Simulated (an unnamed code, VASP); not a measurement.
**Al in VASP and in the unnamed code**

Contents of INCAR:

```
SYSTEM = Al
  PREC = Accurate
  ENCUT = 500
  EDIFF = 1E-6
  ISMEAR = 0
  SIGMA = 0.15
  LREAL = .False.
  LASPH = .True.
  NELM = 120
  ALGO = Normal
  ISIF = 2
  LWAVE = .False.
  LCHARG = .True.
  GGA = PS
  LELF = .True.
  LVHAR = .True.
  NBANDS = 22
  GGA_COMPAT = .False.
```

KPOINTS

```
regular mesh
0
Gamma
  21 13 6
  0 0 0
```

Contents of POSCAR:

```
Al
1.0
   -1.6064390039      1.6064390039     -1.6064390039
   -3.2128780077     -3.2128780077      0.0000000000
   -6.1580161815      5.0870568456      7.2289755174
Al
8
Direct
    0.5937500000      0.4895833333      0.0625000000
   -0.4687500000     -0.1562500000      0.9375000000
    0.7187500000      0.4479166667      0.3125000000
    0.1562500000     -0.0312500000      0.1875000000
   -0.1562500000      0.4062500000      0.5625000000
    0.2812500000     -0.0729166667      0.4375000000
   -0.0312500000      0.3645833333      0.8125000000
    0.4062500000     -0.1145833333      0.6875000000
```

Input for the unnamed code:

```yaml
crystal:
  lattice:
    - [-1.6064390039, 1.6064390039, -1.6064390039]
    - [-3.2128780077, -3.2128780077, 0.0]
    - [-6.1580161815, 5.0870568456, 7.2289755174]
  atoms:
    - { symbol: Al, position: [0.59375, 0.4895833333, 0.0625] }
    - { symbol: Al, position: [-0.46875, -0.15625, 0.9375] }
    - { symbol: Al, position: [0.71875, 0.4479166667, 0.3125] }
    - { symbol: Al, position: [0.15625, -0.03125, 0.1875] }
    - { symbol: Al, position: [-0.15625, 0.40625, 0.5625] }
    - { symbol: Al, position: [0.28125, -0.0729166667, 0.4375] }
    - { symbol: Al, position: [-0.03125, 0.3645833333, 0.8125] }
    - { symbol: Al, position: [0.40625, -0.1145833333, 0.6875] }
basis:
  ecutwfc: 420
kpoints:
  mp_grid: { grid: [21, 13, 6] }
hamiltonian:
  xc: pbesol
scf:
  occupations: { method: gaussian, width: 0.15 }
output:
  forces: true
  stress: true
  eigenvalues: true
```

Alike in both runs: task single point; functional PBEsol; k mesh 21 × 13 × 6; occupations gaussian, width 0.15 eV; no spin polarisation.

```csv
,VASP,unnamed code
version,VASP 6.6.1,unnamed code
potentials or method,"VASP PAW PBE potentials, release 64 (Al)","scalar-relativistic, plane waves, PAW"
plane-wave cutoff (eV),500,420
valence electrons in the cell,24,24
```

```tsv
	VASP	unnamed code	unnamed code less VASP
gap on the k mesh at the Fermi level (eV)	none	none	-
pressure (GPa)	4.9	4.8	-0.08
traceless stress, the component that is largest in VASP (GPa)	7.52	7.48	-0.037
rms of the force components (eV/Å)	1.916	1.907	-0.0090
```

VASP's potentials were made for PBE, not for PBEsol. Atom by atom the forces differ by 0.009 eV/Å (rms over components). A gap of «none» marks a metal or a gap that the smearing closes.

Cost of the runs:

|  | VASP | unnamed code |
| --- | --- | --- |
| wall time | not given | 19 s |
| run on | 1 core | 2 threads |
| processor | virtual AMD Turin | AMD EPYC 9R45 (Zen 5) |
| launch command | `mpirun -np 1 vasp_std > vasp.out` | `dft run input.yaml --threads 2 --pin off --max-ram 5120MiB --backend cpu --events-out ev --progress --plain --runs-dir out` |

Each time is that of a single run on a shared host, so it is rough. A time includes anything else that the run computed. The unnamed code was a development build.
